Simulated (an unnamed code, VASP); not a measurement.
# BaTlBr3: VASP beside the unnamed code

File POSCAR:

```
BaTlBr3
1.0
    6.4162679393      0.0000000000      0.0000000000
    0.0000000000      6.4162679393      0.0000000000
    0.0000000000      0.0000000000      6.1973648290
Tl Ba Br
1 1 3
Direct
    0.0000000000      0.0000000000      0.0000000000
    0.5000000000      0.5000000000      0.5000000000
    0.5000000000      0.5000000000      0.0000000000
    0.5000000000      0.0000000000      0.5000000000
    0.0000000000      0.5000000000      0.5000000000
```

The input INCAR.step1:

```
SYSTEM = BaTlBr3
ALGO     = Normal         ! electronic algorithm
EDIFF    = 1E-5           ! SCF threshold, eV
ENCUT    = 520            ! plane-wave cutoff, eV
GGA      = PE             ! functional
ISIF     = 2              ! what is computed and relaxed
ISMEAR   = 0              ! smearing method
LASPH    = .TRUE.         ! aspherical terms in the spheres
LCHARG   = .FALSE.        ! write CHGCAR
LREAL    = .FALSE.        ! projectors in reciprocal space
LWAVE    = .TRUE.         ! write WAVECAR
NBANDS   = 30             ! bands
NELM     = 80             ! most SCF steps
PREC     = Accurate       ! precision mode
SIGMA    = 0.01           ! smearing width, eV
```

Contents of INCAR.step2:

```
SYSTEM = BaTlBr3
ALGO     = Normal         ! electronic algorithm
EDIFF    = 1E-6           ! SCF threshold, eV
ENCUT    = 520            ! plane-wave cutoff, eV
GGA      = PE             ! functional
HFSCREEN = 0.2079         ! screening, 1/A
ISIF     = 2              ! what is computed and relaxed
ISMEAR   = 0              ! smearing method
ISTART   = 1            
LASPH    = .TRUE.         ! aspherical terms in the spheres
LCHARG   = .FALSE.        ! write CHGCAR
LHFCALC  = .TRUE.         ! exact exchange
LREAL    = .FALSE.        ! projectors in reciprocal space
LWAVE    = .FALSE.        ! write WAVECAR
NBANDS   = 30             ! bands
NELM     = 80             ! most SCF steps
PREC     = Accurate       ! precision mode
PRECFOCK = Fast         
SIGMA    = 0.01           ! smearing width, eV
```

The input KPOINTS:

```
k-points
0
G
  2 2 2
  0 0 0
```

Input for the unnamed code:

```yaml
crystal:
  lattice:
    - [6.4162679393, 0.0, 0.0]
    - [0.0, 6.4162679393, 0.0]
    - [0.0, 0.0, 6.197364829]
  atoms:
    - { symbol: Tl, position: [0.0, 0.0, 0.0] }
    - { symbol: Ba, position: [0.5, 0.5, 0.5] }
    - { symbol: Br, position: [0.5, 0.5, 0.0] }
    - { symbol: Br, position: [0.5, 0.0, 0.5] }
    - { symbol: Br, position: [0.0, 0.5, 0.5] }
kpoints:
  mp_grid: { grid: [2, 2, 2] }
  band_path:
    path:
      - [0.0, 0.0, 0.0]
      - [0.0, 0.5, 0.0]
      - [0.5, 0.5, 0.0]
      - [0.5, 0.5, 0.5]
      - [0.0, 0.5, 0.5]
      - [0.0, 0.0, 0.5]
    npoints: 1
hamiltonian:
  xc: hse06
scf:
  occupations: { method: fixed }
  n_extra_bands: 5
output:
  forces: true
  stress: true
  eigenvalues: true
```

Change from the starting cell: epitaxial_xy strain +3.0%.

Alike in both runs: task single point; functional HSE06; k mesh 2 × 2 × 2; no spin polarisation.

```csv
,VASP,unnamed code
version,VASP 6.6.1,unnamed code
potentials or method,"VASP PAW PBE potentials, release 64 (Tl_d, Ba_sv, Br)","plane waves, PAW"
plane-wave cutoff (eV),520,420
occupations,"gaussian, width 0.01 eV",fixed
valence electrons in the cell,44,44
```

```tsv
	VASP	unnamed code	unnamed code less VASP
gap on the k mesh at the Fermi level (eV)	3.95	3.94	-0.006
pressure (GPa)	-0.2	-0.3	-0.17
traceless stress, the component that is largest in VASP (GPa)	0.81	0.76	-0.054
```

The unnamed code's warnings: stress exchange threshold loose, stress scf threshold loose.

The k mesh is coarse, so the values compare programs but aren't converged. Neither program's run includes spin-orbit coupling.

How long it took:

- unnamed code: 42 s of wall time on 4 threads of an Arm Neoverse V1, started by `dft run input.yaml --threads 4 --pin off --max-ram 4608MiB --backend cpu --events-out ev --progress --plain --runs-dir out`.

Each run was timed once on a host shared with other jobs, which can slow it. A run may also have computed things that aren't shown. The unnamed code was a development build.
